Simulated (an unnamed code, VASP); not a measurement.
**P in VASP and in the unnamed code**

File INCAR:

```
SYSTEM = P
  ALGO = Normal
  EDIFF = 1E-6
  ENCUT = 520
  GGA = PS
  ISIF = 2
  ISMEAR = 0
  LASPH = .TRUE.
  LCHARG = .FALSE.
  LREAL = .FALSE.
  LWAVE = .FALSE.
  NBANDS = 30
  NELM = 60
  PREC = Accurate
  SIGMA = 0.05
```

File KPOINTS:

```
k-points
0
G
  8 6 1
  0 0 0
```

File POSCAR:

```
P
1.0
   -3.2843671164      0.0000000000      0.0000000000
    0.0000000000      0.0000000000     -4.4369101505
    0.0000000000    -69.7494942429      0.0000000000
P
8
Direct
    0.0000000000      0.4173798676      0.0151561881
    0.0000000000      0.4173798676      0.5151561881
    0.0000000000      0.5826201324      0.4848438119
    0.0000000000      0.5826201324      0.9848438119
    0.5000000000      0.9173798676      0.4848438119
    0.5000000000      0.9173798676      0.9848438119
    0.5000000000      0.0826201324      0.0151561881
    0.5000000000      0.0826201324      0.5151561881
```

Input for the unnamed code:

```yaml
crystal:
  lattice:
    - [-3.2843671164, 0.0, 0.0]
    - [0.0, 0.0, -4.4369101505]
    - [0.0, -69.7494942429, 0.0]
  atoms:
    - { symbol: P, position: [0.0, 0.4173798676, 0.0151561881] }
    - { symbol: P, position: [0.0, 0.4173798676, 0.5151561881] }
    - { symbol: P, position: [0.0, 0.5826201324, 0.4848438119] }
    - { symbol: P, position: [0.0, 0.5826201324, 0.9848438119] }
    - { symbol: P, position: [0.5, 0.9173798676, 0.4848438119] }
    - { symbol: P, position: [0.5, 0.9173798676, 0.9848438119] }
    - { symbol: P, position: [0.5, 0.0826201324, 0.0151561881] }
    - { symbol: P, position: [0.5, 0.0826201324, 0.5151561881] }
basis:
  ecutwfc: 420
kpoints:
  mp_grid: { grid: [8, 6, 1] }
hamiltonian:
  xc: pbesol
scf:
  occupations: { method: gaussian, width: 0.05 }
output:
  forces: true
  stress: true
  eigenvalues: true
```

Alike in both runs: task single point; functional PBEsol; k mesh 8 × 6 × 1; occupations gaussian, width 0.05 eV; no spin polarisation.

|  | VASP | unnamed code |
| --- | --- | --- |
| version | VASP 6.6.1 | unnamed code |
| potentials or method | VASP PAW PBE potentials, release 64 (P) | scalar-relativistic, plane waves, PAW |
| plane-wave cutoff (eV) | 520 | 420 |
| valence electrons in the cell | 40 | 40 |

```tsv
	VASP	unnamed code	unnamed code less VASP
gap on the k mesh at the Fermi level (eV)	0.72	0.70	-0.015
least direct gap on the mesh (eV)	0.72	0.70	-0.015
rms of the force components (eV/Å)	0.012	0.002	-0.0102
```

VASP's potentials were made for PBE, not for PBEsol. Atom by atom the forces differ by 0.013 eV/Å (rms over components).

Time and hardware:

|  | VASP | unnamed code |
| --- | --- | --- |
| wall time | not given | 17 s |
| run on | 1 core | 2 threads |
| processor | Intel Xeon Platinum 8175M (Skylake/Cascade Lake) | AMD EPYC 7R43 (Zen 3) |
| launch command | `mpirun -np 1 vasp_std > vasp.out` | `dft run input.yaml --threads 2 --pin off --max-ram 5120MiB --backend cpu --events-out ev --progress --plain --runs-dir out` |

Each run was timed once on a shared host, so it is rough. A time includes anything else that the run computed. The unnamed code was a development build. These times show the scale of the cost.
